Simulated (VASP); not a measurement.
# FePtC4N4 (P-43m) in VASP: notebook, part 2 of 2

VASP 6.6.1. The steps go on from the part before.

## Step 3: Single point, PBE, collinear spin, ferromagnetic start

This run uses another cell than the first one, of 20.81 Å³/atom.

INCAR reads:

```
SYSTEM = FePtC4N4
PREC = Accurate ; ENCUT = 700
EDIFF = 1E-6 ; ISMEAR = 0
SIGMA = 0.1 ; LREAL = .FALSE.
LASPH = .TRUE. ; NELM = 200
ALGO = Normal ; ISIF = 2
LWAVE = .FALSE. ; LCHARG = .FALSE.
ISPIN = 2 ; MAGMOM = 4 0 0 0 0 0 0 0 0 0
LORBIT = 11 ; LMAXMIX = 4
GGA = PE ; NBANDS = 50
GGA_COMPAT = .FALSE.
```

KPOINTS reads:

```
Automatic mesh
0
G
  4 4 4
  0 0 0
```

POSCAR reads:

```
FePtC4N4
1.0
    5.9256649256      0.0000000000      0.0000000000
    0.0000000000      5.9256649256      0.0000000000
    0.0000000000      0.0000000000      5.9256649256
Fe Pt C N
1 1 4 4
Direct
    0.0000000000      0.0000000000      0.0000000000
    0.5000000000      0.5000000000      0.5000000000
    0.1880616052      0.1880616052      0.1880616052
    0.1880616052      0.8119383948      0.8119383948
    0.8119383948      0.1880616052      0.8119383948
    0.8119383948      0.8119383948      0.1880616052
    0.3029921320      0.3029921320      0.3029921320
    0.3029921320      0.6970078680      0.6970078680
    0.6970078680      0.3029921320      0.6970078680
    0.6970078680      0.6970078680      0.3029921320
```

Potentials or basis: VASP PAW PBE potentials, release 64 (Fe_sv, Pt_sv_GW, C, N).

The run is started by

```console
$ cat potpaw_PBE.64/Fe_sv/POTCAR potpaw_PBE.64/Pt_sv_GW/POTCAR potpaw_PBE.64/C/POTCAR potpaw_PBE.64/N/POTCAR > POTCAR
$ mpirun -np 1 vasp_std > vasp.out
```

OUTCAR:

```text
SYSTEM = FePtC4N4
   PREC = Accurate
   ENCUT = 700
   EDIFF = 1E-6
   ISMEAR = 0
   LREAL = .FALSE.
   LASPH = .TRUE.
   NELM = 200
   ISIF = 2
   ISPIN = 2
   LORBIT = 11
   GGA = PE

 ion  position               nearest neighbor table
   1  0.000  0.000  0.000-   3 1.93   4 1.93   5 1.93   6 1.93
   2  0.500  0.500  0.500-   7 2.02   8 2.02   9 2.02  10 2.02
   3  0.188  0.188  0.188-   7 1.18   1 1.93
   4  0.188  0.812  0.812-   8 1.18   1 1.93
   5  0.812  0.188  0.812-   9 1.18   1 1.93
   6  0.812  0.812  0.188-  10 1.18   1 1.93
   7  0.303  0.303  0.303-   3 1.18   2 2.02
   8  0.303  0.697  0.697-   4 1.18   2 2.02
   9  0.697  0.303  0.697-   5 1.18   2 2.02
  10  0.697  0.697  0.303-   6 1.18   2 2.02

  LATTYP: Found a simple cubic cell.
 ALAT       =     5.9256649256

  Lattice vectors:

 A1 = (   5.9256649256,   0.0000000000,   0.0000000000)
 A2 = (   0.0000000000,   5.9256649256,   0.0000000000)
 A3 = (   0.0000000000,   0.0000000000,   5.9256649256)

Analysis of symmetry for initial positions (statically):
=====================================================================
 Subroutine PRICEL returns:
 Original cell was already a primitive cell.

 Routine SETGRP: Setting up the symmetry group for a
 simple cubic supercell.

 Subroutine GETGRP returns: Found 24 space group operations
 (whereof 24 operations were pure point group operations)
[... 689 lines left out ...]
     47       5.6051      0.00000
 Fermi energy:        -0.5522219269

 spin component 2

 k-point     1 :       0.0000    0.0000    0.0000
  band No.  band energies     occupation
      1     -99.1781      1.00000
      2     -87.7976      1.00000
      3     -53.8516      1.00000
      4     -53.8515      1.00000
      5     -53.8515      1.00000
      6     -53.3134      1.00000
[... 489 lines left out ...]
     46       4.5830      0.00000
     47       5.6050      0.00000
 [bands above 47 left out]

------------------------ aborting loop because EDIFF is reached ----------------------------------------

  FORCE on cell =-STRESS in cart. coord.  units (eV):
  Direction    XX          YY          ZZ          XY          YZ          ZX
  --------------------------------------------------------------------------------------
  -------------------------------------------------------------------------------------
  Total       -3.0069395     -3.0069395     -3.0069395      0.0000000     -0.0000000     -0.0000000
  in kB      -23.1538917    -23.1538917    -23.1538917      0.0000000     -0.0000000     -0.0000000
  external PRESSURE =     -23.1538917 kB  Pullay stress =       0.0000000 kB

 VOLUME and BASIS-vectors are now :
 -----------------------------------------------------------------------------
  energy-cutoff  :      700.00
  volume of cell :      208.07
      direct lattice vectors                 reciprocal lattice vectors
     5.925664926  0.000000000  0.000000000     0.168757433  0.000000000  0.000000000
     0.000000000  5.925664926  0.000000000     0.000000000  0.168757433  0.000000000
     0.000000000  0.000000000  5.925664926     0.000000000  0.000000000  0.168757433

 POSITION                                       TOTAL-FORCE (eV/Angst)
 -----------------------------------------------------------------------------------
      0.00000      0.00000      0.00000        -0.000000     -0.000000     -0.000000
      2.96283      2.96283      2.96283        -0.000000     -0.000000     -0.000000
      1.11439      1.11439      1.11439        -1.125495     -1.125495     -1.125495
      1.11439      4.81127      4.81127        -1.125495      1.125495      1.125495
      4.81127      1.11439      4.81127         1.125495     -1.125495      1.125495
      4.81127      4.81127      1.11439         1.125495      1.125495     -1.125495
      1.79543      1.79543      1.79543         0.308135      0.308135      0.308135
      1.79543      4.13024      4.13024         0.308135     -0.308135     -0.308135
      4.13024      1.79543      4.13024        -0.308135      0.308135     -0.308135
      4.13024      4.13024      1.79543        -0.308135     -0.308135      0.308135
 -----------------------------------------------------------------------------------
    total drift:                               -0.000000     -0.000000     -0.000000

  FREE ENERGIE OF THE ION-ELECTRON SYSTEM (eV)
  ---------------------------------------------------
  free  energy   TOTEN  =       -76.5991748929 eV

  energy  without entropy=      -76.5793436962  energy(sigma->0) =      -76.58925929

 total charge

# of ion       s       p       d       f       tot
--------------------------------------------------
    1        2.179   6.044   5.490   0.000  13.712
    2        3.756   6.114   7.369   0.030  17.269
    3        0.951   1.611   0.000   0.000   2.561
    4        0.951   1.611   0.000   0.000   2.561
    5        0.951   1.611   0.000   0.000   2.561
    6        0.951   1.611   0.000   0.000   2.561
    7        1.292   2.538   0.000   0.000   3.830
    8        1.292   2.538   0.000   0.000   3.830
    9        1.292   2.538   0.000   0.000   3.830
   10        1.292   2.538   0.000   0.000   3.830
--------------------------------------------------
tot         14.907  28.751  12.858   0.030  56.547

 magnetization (x)

# of ion       s       p       d       f       tot
--------------------------------------------------
    1        0.000   0.000   0.001   0.000   0.001
    2       -0.000  -0.000  -0.000  -0.000  -0.000
    3        0.000  -0.000   0.000   0.000  -0.000
    4        0.000  -0.000   0.000   0.000  -0.000
    5        0.000  -0.000   0.000   0.000  -0.000
    6        0.000  -0.000   0.000   0.000  -0.000
    7       -0.000  -0.000   0.000   0.000  -0.000
    8       -0.000  -0.000   0.000   0.000  -0.000
    9       -0.000  -0.000   0.000   0.000  -0.000
   10       -0.000  -0.000   0.000   0.000  -0.000
--------------------------------------------------
tot         -0.000  -0.000   0.000  -0.000   0.000
```

OSZICAR:

```text
N       E                     dE             d eps       ncg     rms          rms(c)
DAV:   1     0.847158009668E+03    0.84716E+03   -0.41421E+04  2160   0.167E+03
DAV:   2     0.185437709492E+01   -0.84530E+03   -0.80806E+03  2094   0.492E+02
[... 25 lines left out ...]
DAV:  28    -0.765991938662E+02   -0.45428E-04   -0.87964E-05  2200   0.515E-02    0.885E-02
DAV:  29    -0.765991818127E+02    0.12054E-04   -0.33329E-05  2718   0.206E-02    0.628E-02
DAV:  30    -0.765991696448E+02    0.12168E-04   -0.78316E-05  2152   0.269E-02    0.294E-02
DAV:  31    -0.765991763862E+02   -0.67414E-05   -0.89190E-06  1854   0.166E-02    0.233E-02
DAV:  32    -0.765991749604E+02    0.14258E-05   -0.53352E-06  1288   0.699E-03    0.138E-02
DAV:  33    -0.765991748929E+02    0.67503E-07   -0.11712E-06  1236   0.463E-03
   1 F= -.76599175E+02 E0= -.76589259E+02  d E =-.198312E-01  mag=     0.0002
```

It took 16 min on 1 thread of Intel Xeon Platinum 8259CL at 2.50GHz (Skylake/Cascade Lake), shared host; peak memory 0.68 GiB.

What came out:

```
Free energy                                           : -76.5992 eV
Pressure                                              : -2.3 GPa
Largest force                                         : 1.949 eV/Å
Band gap on the k mesh                                : 0.06 eV (least direct gap 0.21 eV)
Net moment                                            : 0.00 μB per cell
Valence electrons inside the program's atomic spheres : Fe 13.71; Pt 17.27; C 2.56; N 3.83
```

Forces in eV/Å, atoms in the order of the input:
```
Fe   0.000  0.000  0.000
Pt   0.000  0.000  0.000
C   -1.125 -1.125 -1.125
C   -1.125  1.125  1.125
C    1.125 -1.125  1.125
C    1.125  1.125 -1.125
N    0.308  0.308  0.308
N    0.308 -0.308 -0.308
N   -0.308  0.308 -0.308
N   -0.308 -0.308  0.308
```

Caveat: the moments typed at the start vanished in this run; spin-orbit coupling is left out, which moves the levels of the heavy elements; forces of over 1 eV/Å act on the atoms, so gaps and moduli don't describe the material at rest.
